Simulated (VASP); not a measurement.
# MoS2 in VASP: single point with PBEsol+D4

Aim: the single point of MoS2 with PBEsol+D4.

Program: VASP 6.6.1. These are calculated values, not measurements. Logs are shortened: lines on timing, memory, paths and dates and some standing lists are left out, and cuts for length are marked.

## Step 1: The cell of the first run

The cell holds a sheet with vacuum, 3 atoms: a = 3.125 Å, b = 3.125 Å, c = 30.040 Å, α = 90.00°, β = 90.00°, γ = 120.00°.

## Step 2: Single point, PBEsol+D4

INCAR

```
SYSTEM = MoS2
PREC = Accurate
ENCUT = 400
EDIFF = 1E-6
ISMEAR = 0
SIGMA = 0.03
LREAL = .False.
LASPH = .True.
NELM = 120
ALGO = Normal
ISIF = 2
LWAVE = .False.
LCHARG = .True.
LDIPOL = .True.
IDIPOL = 3
DIPOL = 0.5 0.5 0.285
GGA = PS
IVDW = 13
LELF = .True.
LVHAR = .True.
LVACPOTAV = .True.
NBANDS = 20
GGA_COMPAT = .False.
NELMDL = -8
```

KPOINTS

```
Automatic mesh
0
Gamma
  12 12 1
  0 0 0
```

POSCAR

```
MoS2
1.0
    3.1251688093      0.0000000000      0.0000000000
   -1.5625844047      2.7064755800      0.0000000000
    0.0000000000      0.0000000000     30.0399999981
S Mo
2 1
Direct
    0.6666666667      0.3333333333      0.2329752698
    0.6666666667      0.3333333333      0.3369315212
    0.3333333333      0.6666666667      0.2849533955
```

Potentials or basis: VASP PAW PBE potentials, release 64 (S, Mo_sv).

Started as:

```sh
$ cat potpaw_PBE.64/S/POTCAR potpaw_PBE.64/Mo_sv/POTCAR > POTCAR
$ mpirun -np 1 vasp_std > vasp.out
```

OUTCAR:

```text
SYSTEM = MoS2
   PREC = Accurate
   ENCUT = 400
   EDIFF = 1E-6
   ISMEAR = 0
   LREAL = .False.
   LASPH = .True.
   NELM = 120
   ISIF = 2
   GGA = PS
   IVDW = 13
   NELMDL = -8

 ion  position               nearest neighbor table
   1  0.667  0.333  0.233-   3 2.39   3 2.39   3 2.39
   2  0.667  0.333  0.337-   3 2.39   3 2.39   3 2.39
   3  0.333  0.667  0.285-   1 2.39   2 2.39   1 2.39   2 2.39   1 2.39   2 2.39

  LATTYP: Found a hexagonal cell.
 ALAT       =     3.1251688093
 C/A-ratio  =     9.6122807538

  Lattice vectors:

 A1 = (   3.1251688093,   0.0000000000,   0.0000000000)
 A2 = (  -1.5625844047,   2.7064755800,   0.0000000000)
 A3 = (   0.0000000000,   0.0000000000,  30.0399999981)

Analysis of symmetry for initial positions (statically):
=====================================================================
 Subroutine PRICEL returns:
 Original cell was already a primitive cell.

 Routine SETGRP: Setting up the symmetry group for a
 hexagonal supercell.

 Subroutine GETGRP returns: Found 12 space group operations
 (whereof  6 operations were pure point group operations)
 out of a pool of 24 trial point group operations.

The static configuration has the point symmetry C_3v.
 The point group associated with its full space group is D_3h.

Analysis of symmetry for dynamics (positions and initial velocities):
=====================================================================
 Subroutine PRICEL returns:
 Original cell was already a primitive cell.

 Routine SETGRP: Setting up the symmetry group for a
 hexagonal supercell.

 Subroutine GETGRP returns: Found 12 space group operations
 (whereof  6 operations were pure point group operations)
 out of a pool of 24 trial point group operations.

The dynamic configuration has the point symmetry C_3v.
 The point group associated with its full space group is D_3h.

 Subroutine INISYM returns: Found 12 space group operations
 (whereof  6 operations are pure point group operations),
 and found     1 'primitive' translations

----------------------------------------------------------------------------------------

                                     Primitive cell

  volume of cell :     254.0841

  direct lattice vectors                    reciprocal lattice vectors
     3.125168809  0.000000000  0.000000000     0.319982715  0.184742107  0.000000000
    -1.562584405  2.706475580  0.000000000     0.000000000  0.369484213  0.000000000
     0.000000000  0.000000000 30.039999998     0.000000000  0.000000000  0.033288948

  length of vectors
     3.125168809  3.125168809 30.039999998     0.369484213  0.369484213  0.033288948

  position of ions in fractional coordinates (direct lattice)
     0.666666667  0.333333333  0.232975270
     0.666666667  0.333333333  0.336931521
     0.333333333  0.666666667  0.284953395

  ion indices of the primitive-cell ions
   primitive index   ion index
                 1           1
                 2           2
                 3           3

----------------------------------------------------------------------------------------

 KPOINTS: Automatic mesh

Automatic generation of k-mesh.
 Grid dimensions read from file:
 generate k-points for:   12   12    1

 Generating k-lattice:

  Cartesian coordinates                     Fractional coordinates (reciprocal lattice)
     0.026665226  0.015395176  0.000000000     0.083333333  0.000000000  0.000000000
     0.000000000  0.030790351  0.000000000     0.000000000  0.083333333  0.000000000
     0.000000000  0.000000000  0.033288948     0.000000000  0.000000000  1.000000000

  Length of vectors
     0.030790351  0.030790351  0.033288948

  Shift w.r.t. Gamma in fractional coordinates (k-lattice)
     0.000000000  0.000000000  0.000000000

 Subroutine IBZKPT returns following result:
 ===========================================

 Found     19 irreducible k-points:

 Following reciprocal coordinates:
            Coordinates               Weight
  0.000000  0.000000  0.000000      1.000000
  0.083333  0.000000  0.000000      6.000000
  0.166667  0.000000  0.000000      6.000000
  0.250000 -0.000000  0.000000      6.000000
  0.333333  0.000000  0.000000      6.000000
  0.416667 -0.000000  0.000000      6.000000
[... 11 lines left out ...]
  0.333333  0.250000  0.000000     12.000000
  0.333333  0.333333  0.000000      2.000000
   k-points           NKPTS =     19   k-points in BZ     NKDIM =     19   number of bands    NBANDS=     20
   number of dos      NEDOS =    301   number of ions     NIONS =      3
   total plane-waves  NPLWV =  78400
   dimension x,y,z NGX =    20 NGY =   20 NGZ =  196
   dimension x,y,z NGXF=    40 NGYF=   40 NGZF=  392
   ions per type =               2   1
   NGX,Y,Z   is equivalent  to a cutoff of  10.64, 10.64, 10.85 a.u.
   NGXF,Y,Z  is equivalent  to a cutoff of  21.28, 21.28, 21.69 a.u.
 SYSTEM =  MoS2
   PREC   = accura    normal or accurate (medium, high low for compatibility)
   ISTART =      0    job   : 0-new  1-cont  2-samecut
   ICHARG =      2    charge: 1-file 2-atom 10-const
   ISPIN  =      1    spin polarized calculation?
   LNONCOLLINEAR =      F non collinear calculations
   LSORBIT =      F    spin-orbit coupling
   LASPH  =      T    aspherical Exc in radial PAW
   ENCUT  =  400.0 eV  29.40 Ry    5.42 a.u.   5.10  5.10 48.99*2*pi/ulx,y,z
   NELM   =    120;   NELMIN=  2; NELMDL= -8     # of ELM steps
   EDIFF  = 0.1E-05   stopping-criterion for ELM
   LREAL  =      F    real-space projection
   EDIFFG = 0.1E-04   stopping-criterion for IOM
   NSW    =      0    number of steps for IOM
   IBRION =     -1    ionic relax: 0-MD 1-quasi-New 2-CG
   NFREE  =      0    steps in history (QN), initial steepest desc. (CG)
   ISIF   =      2    stress and relaxation
   ISYM   =      2    0-nonsym 1-usesym 2-fastsym
   POTIM  = 0.5000    time-step for ionic-motion
   TEBEG  =    0.0;   TEEND  =   0.0 temperature during run
   PSTRESS=    0.0 pullay stress
   NELECT =      26.0000    total number of electrons
   NUPDOWN=      -1.0000    fix difference up-down
   EMIN   =  10.00;   EMAX   =-10.00  energy-range for DOS
   EFERMI =   0.00;   METHOD = LEGACY
   ISMEAR =     0;   SIGMA  =   0.03  broadening in eV -4-tet -1-fermi 0-gaus
   EFERMI_NEDOS =   21; number of points for ismear=-14 and -15
   IALGO  =     38    algorithm
   IMIX   =      4    mixing-type and parameters
     AMIX     =   0.40;   BMIX     =  1.00
     AMIX_MAG =   1.60;   BMIX_MAG =  1.00
  volume/ion in A,a.u.               =      84.69       571.55
  Fermi-wavevector in a.u.,A,eV,Ry     =   0.765726  1.447012  7.977591  0.586336
  Thomas-Fermi vector in A             =   1.865910
   LORBIT       =      0    0 simple, 1 ext, 2 COOP (PROOUT), +10 PAW based schemes
   GGA     = PS    functional components
   LHFCALC =     F    Hartree Fock is set to
   AEXX    =    0.0000 exact exchange contribution
   IVDW    =    13    specifies the selected vdW correction
   LEPSILON=     F    determine dielectric tensor
   LRPA    =     F    only Hartree local field effects (RPA)
 non-spin polarized calculation
 Gauss-broadening in eV      SIGMA  =   0.03
  energy-cutoff  :      400.00
  volume of cell :      254.08
 maximum number of plane-waves:      4651
   NGX = 11   NGY = 11   NGZ = 97

 dipolmoment           0.000000      0.000000     -0.000006 electrons x Angstroem

 number of electron      26.0000004 magnetization

 dipolmoment           0.000000      0.000000      0.000004 electrons x Angstroem

 Free energy of the ion-electron system (eV)
  ---------------------------------------------------
  ext. energy  EPLUGINS =         0.00000000
  ---------------------------------------------------
  free energy    TOTEN  =       -23.42034782 eV

  energy without entropy =      -23.42034782  energy(sigma->0) =      -23.42034782

 E-fermi :  -2.9198     XC(G=0):  -2.6143

 val. band max:       -3.2513864811   @ k =   0.3333   0.3333   0.0000
 cond. band min:      -1.3835399192   @ k =   0.3333   0.3333   0.0000
 fundamental gap:      1.8678465619
 Fermi energy:        -2.9198011187

 k-point     1 :       0.0000    0.0000    0.0000
  band No.  band energies     occupation
      1     -63.9343      2.00000
      2     -38.1618      2.00000
      3     -37.8768      2.00000
      4     -37.8768      2.00000
      5     -17.5289      2.00000
      6     -16.1675      2.00000
[... 12 lines left out ...]
     19       2.3675      0.00000
     20       2.7301      0.00000

 k-point     2 :       0.0833    0.0000    0.0000
  band No.  band energies     occupation
      1     -63.9311      2.00000
      2     -38.1555      2.00000
      3     -37.9080      2.00000
      4     -37.8838      2.00000
      5     -17.4168      2.00000
      6     -16.1213      2.00000
[... 12 lines left out ...]
     19       2.5089      0.00000
     20       2.8807      0.00000

 k-point     3 :       0.1667    0.0000    0.0000
  band No.  band energies     occupation
      1     -63.9222      2.00000
      2     -38.1385      2.00000
      3     -37.9933      2.00000
      4     -37.9031      2.00000
      5     -17.0973      2.00000
      6     -15.9898      2.00000
[... 12 lines left out ...]
     19       2.9227      0.00000
     20       3.3085      0.00000

 k-point     4 :       0.2500   -0.0000    0.0000
  band No.  band energies     occupation
      1     -63.9101      2.00000
      2     -38.1151      2.00000
      3     -38.1081      2.00000
      4     -37.9294      2.00000
      5     -16.6223      2.00000
      6     -15.7957      2.00000
[... 12 lines left out ...]
     19       3.5697      0.00000
     20       4.0057      0.00000

 k-point     5 :       0.3333    0.0000    0.0000
  band No.  band energies     occupation
      1     -63.8979      2.00000
      2     -38.2208      2.00000
      3     -38.0917      2.00000
      4     -37.9556      2.00000
      5     -16.0841      2.00000
      6     -15.5812      2.00000
[... 12 lines left out ...]
     19       4.2610      0.00000
     20       4.7517      0.00000

 k-point     6 :       0.4167   -0.0000    0.0000
  band No.  band energies     occupation
      1     -63.8890      2.00000
      2     -38.3020      2.00000
      3     -38.0745      2.00000
      4     -37.9745      2.00000
      5     -15.6297      2.00000
      6     -15.4075      2.00000
[... 12 lines left out ...]
     19       4.5179      0.00000
     20       4.8044      0.00000

 k-point     7 :       0.5000   -0.0000    0.0000
  band No.  band energies     occupation
      1     -63.8857      2.00000
      2     -38.3315      2.00000
      3     -38.0682      2.00000
      4     -37.9815      2.00000
      5     -15.4450      2.00000
      6     -15.3396      2.00000
[... 12 lines left out ...]
     19       4.6358      0.00000
     20       5.1152      0.00000
[... 162 lines left out ...]
 k-point    15 :       0.3333    0.1667    0.0000
  band No.  band energies     occupation
      1     -63.8857      2.00000
      2     -38.2749      2.00000
      3     -38.0682      2.00000
      4     -38.0410      2.00000
      5     -15.4700      2.00000
      6     -15.3189      2.00000
[... 12 lines left out ...]
     19       5.4761      0.00000
     20       5.5000      0.00000

 k-point    16 :       0.4167    0.1667    0.0000
  band No.  band energies     occupation
      1     -63.8829      2.00000
      2     -38.2946      2.00000
      3     -38.0628      2.00000
      4     -38.0534      2.00000
      5     -15.3081      2.00000
      6     -15.2533      2.00000
[... 12 lines left out ...]
     19       6.0126      0.00000
     20       6.0257      0.00000

 k-point    17 :       0.2500    0.2500    0.0000
  band No.  band energies     occupation
      1     -63.8858      2.00000
      2     -38.2481      2.00000
      3     -38.0689      2.00000
      4     -38.0683      2.00000
      5     -15.4782      2.00000
      6     -15.3119      2.00000
[... 12 lines left out ...]
     19       5.2316      0.00000
     20       5.5146      0.00000

 k-point    18 :       0.3333    0.2500    0.0000
  band No.  band energies     occupation
      1     -63.8813      2.00000
      2     -38.2536      2.00000
      3     -38.1143      2.00000
      4     -38.0597      2.00000
      5     -15.2291      2.00000
      6     -15.2001      2.00000
[... 12 lines left out ...]
     19       5.0638      0.00000
     20       6.1381      0.00000

 k-point    19 :       0.3333    0.3333    0.0000
  band No.  band energies     occupation
      1     -63.8796      2.00000
      2     -38.2193      2.00000
      3     -38.1677      2.00000
      4     -38.0565      2.00000
      5     -15.1526      2.00000
      6     -15.1391      2.00000
[... 12 lines left out ...]
     19       4.3748      0.00000
     20       6.4298      0.00000

------------------------ aborting loop because EDIFF is reached ----------------------------------------

  DFT-D4 for vdW energy calculation

  Edisp (eV):   -0.51427

  FORCE on cell =-STRESS in cart. coord.  units (eV):
  Direction    XX          YY          ZZ          XY          YZ          ZX
  --------------------------------------------------------------------------------------
  -------------------------------------------------------------------------------------
  Total      -0.09164    -0.09164    -0.11117     0.00000     0.00000    -0.00000
  in kB      -0.57785    -0.57785    -0.70099     0.00000     0.00000    -0.00000
  external pressure =       -0.62 kB  Pullay stress =        0.00 kB

 VOLUME and BASIS-vectors are now :
 -----------------------------------------------------------------------------
  energy-cutoff  :      400.00
  volume of cell :      254.08
      direct lattice vectors                 reciprocal lattice vectors
     3.125168809  0.000000000  0.000000000     0.319982715  0.184742107  0.000000000
    -1.562584405  2.706475580  0.000000000     0.000000000  0.369484213  0.000000000
     0.000000000  0.000000000 30.039999998     0.000000000  0.000000000  0.033288948

 POSITION                                       TOTAL-FORCE (eV/Angst)
 -----------------------------------------------------------------------------------
      1.56258      0.90216      6.99858        -0.000000      0.000000      0.002046
      1.56258      0.90216     10.12142         0.000000      0.000000     -0.002046
     -0.00000      1.80432      8.56000        -0.000000     -0.000000     -0.000000
 -----------------------------------------------------------------------------------
    total drift:                                0.000001     -0.000000      0.000059

  FREE ENERGIE OF THE ION-ELECTRON SYSTEM (eV)
  ---------------------------------------------------
  free  energy   TOTEN  =       -23.9346207191 eV

  energy  without entropy=      -23.9346207191  energy(sigma->0) =      -23.93462072

 vacuum level on the upper side and lower side of the slab         2.669         2.669
```

It took 95 s on 1 thread of Intel Xeon 8481C, shared host; peak memory 0.29 GiB.

What came out:

```
Free energy                : -23.9346 eV
Band gap on the k mesh     : 1.87 eV
Dispersion energy per atom : -0.171 eV
```

Forces in eV/Å, atoms in the order of the input:
```
S    0.000  0.000  0.002
S    0.000  0.000 -0.002
Mo   0.000  0.000  0.000
```

Caveat: the PAW data sets were made with another functional, which shifts forces and pressure a little.
